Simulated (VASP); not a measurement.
A run of VASP 6.6.1:

The input INCAR:

```
SYSTEM = Sb
PREC = Accurate
ENCUT = 500
EDIFF = 1E-7
ISMEAR = -1
SIGMA = 0.05
LREAL = .FALSE.
LASPH = .TRUE.
NELM = 120
ALGO = Normal
ISIF = 4
LWAVE = .FALSE.
LCHARG = .FALSE.
IBRION = 2
NSW = 50
EDIFFG = -0.005
GGA_COMPAT = .FALSE.
NELMIN = 4
```

The input KPOINTS:

```
Automatic mesh
0
G
  14 14 8
  0 0 0
```

The input POSCAR:

```
Sb
1.0
    3.1667352424      0.0000000000      0.0000000000
   -1.5833676212      2.7424731669      0.0000000000
    0.0000000000      0.0000000000      5.2033119504
Sb
2
Direct
    0.3333333333      0.6666666667      0.2500000000
    0.6666666667      0.3333333333      0.7500000000
```

Potentials or basis: VASP PAW LDA potentials, release 64 (Sb).

Command:

```bash
$ cat potpaw_LDA.64/Sb/POTCAR > POTCAR
$ mpirun -np 1 vasp_std > vasp.out
```

Hardware: 1 thread of Intel Xeon 8481C, with other jobs on the host.

Q: Estimate the wall time of this run.

A: Wall time 28 s on 1 thread of Intel Xeon 8481C, on a shared host, peak memory 0.17 GiB. Counts: scf iterations 10, k points 120, ion steps 1.
